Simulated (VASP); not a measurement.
Here is a VASP 6.6.1 calculation.

INCAR

```
SYSTEM = Be2H3O
  PREC = Accurate
  ENCUT = 600
  EDIFF = 1E-7
  ISMEAR = 0
  SIGMA = 0.2
  LREAL = .FALSE.
  LASPH = .TRUE.
  NELM = 120
  ALGO = Normal
  ISIF = 3
  LWAVE = .FALSE.
  LCHARG = .FALSE.
  GGA = PE
  IBRION = 2
  NSW = 36
  EDIFFG = -0.08
  GGA_COMPAT = .FALSE.
  NELMIN = 4
```

The input KPOINTS:

```
regular mesh
0
G
  6 6 2
  0 0 0
```

File POSCAR:

```
Be2H3O
1.0
    2.4501720600      0.0000000000      0.0000000000
    0.0000000000      2.4501720600      0.0000000000
    0.0000000000      0.0000000000      7.3252995900
Be H O
2 3 1
Direct
    0.0000000000      0.0000000000      0.3342649900
    0.0000000000      0.0000000000      0.6657350100
    0.5000000000      0.5000000000      0.1837450000
    0.5000000000      0.5000000000      0.5000000000
    0.5000000000      0.5000000000      0.8162550000
    0.0000000000      0.0000000000      0.0000000000
```

Potentials or basis: VASP PAW PBE potentials, release 64 (Be, H, O).

Run with:

```bash
$ cat potpaw_PBE.64/Be/POTCAR potpaw_PBE.64/H/POTCAR potpaw_PBE.64/O/POTCAR > POTCAR
$ mpirun -np 1 vasp_std > vasp.out
```

(1) Predict the relaxed cell.

(2) Estimate the relaxed volume.

(3) Predict the band gap on the k mesh.

Results:

(1) a = 2.783 Å, b = 2.783 Å, c = 5.650 Å, α = 90.00°, β = 90.00°, γ = 90.00°.

(2) 7.29 Å³/atom.

(3) zero (an odd number of electrons rules out a gap without spin polarisation).

Caveat: the k points lie up to 0.56 Å⁻¹ apart in the final cell, too coarse for converged energies and pressures of a metal; a cell axis changed by over 15 % at a fixed basis, so the end point is rough; an odd number of electrons without spin polarisation forces a metal; a magnetic or distorted state may lie lower.

Time and hardware: the PBE cell relaxation behind this (6 atoms in its input) took 3.5 min of wall time on one MPI rank of Intel Xeon 8481C. The host was shared with other jobs, which can slow a run.
